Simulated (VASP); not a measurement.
Set up this calculation in VASP 6.6.1, as the native input.

```
Task                   : single point
Functional             : PBE
Potentials or basis    : VASP PAW PBE potentials, release 64 (Al, Co)
Cutoff                 : 520 eV
k mesh                 : 21 × 21 × 7
Occupations            : gaussian, width 0.15 eV
Spin                   : no spin polarisation
Dipole correction      : no
Further INCAR settings : ALGO = Fast; EDIFF = 1e-07; NBANDS = 27
```

The structure of AlCo lies in POSCAR:

```
AlCo
1.0
    0.0000000000     -2.8519024102      0.0000000000
    0.0000000000      0.0000000000     -2.8519024102
    9.3057072306      0.0000000000      0.0000000000
Al Co
3 3
Direct
    1.0000000000      1.0000000000      0.2298357513
    1.0000000000      1.0000000000      0.5363038509
    1.0000000000      1.0000000000      0.8427719504
    0.5000000000      0.5000000000      0.0766017015
    0.5000000000      0.5000000000      0.3830698011
    0.5000000000      0.5000000000      0.6895379006
```

This cell differs from its parent crystal: the distance across one plane changed.

These files were run (other wordings do the same):

INCAR

```
SYSTEM = AlCo
PREC = Accurate ; ENCUT = 520
EDIFF = 1E-7 ; ISMEAR = 0
SIGMA = 0.15 ; LREAL = .FALSE.
LASPH = .TRUE. ; NELM = 100
ALGO = Fast ; ISIF = 2
LWAVE = .FALSE. ; LCHARG = .FALSE.
GGA = PE ; NBANDS = 27
```

KPOINTS

```
Automatic mesh
0
G
  21 21 7
  0 0 0
```

Potentials or basis: VASP PAW PBE potentials, release 64 (Al, Co).

The run is started by

```console
$ cat potpaw_PBE.64/Al/POTCAR potpaw_PBE.64/Co/POTCAR > POTCAR
$ mpirun -np 1 vasp_std > vasp.out
```

It gave:

* Pressure: -6.5 GPa
* Largest force: 1.668 eV/Å
* Band gap on the k mesh: zero (bands 18 and 19 overlap by 0.91 eV)

Caveat: the cell differs from its parent crystal (the distance across one plane changed); the cell stands under tension; the run has no spin polarisation; forces of over 1 eV/Å act on the atoms, so gaps and moduli don't describe the material at rest.

It took 7.4 min on 1 thread of AMD EPYC 9R45 96-Core Processor (Zen 5), on a shared host, peak memory 0.5 GiB.
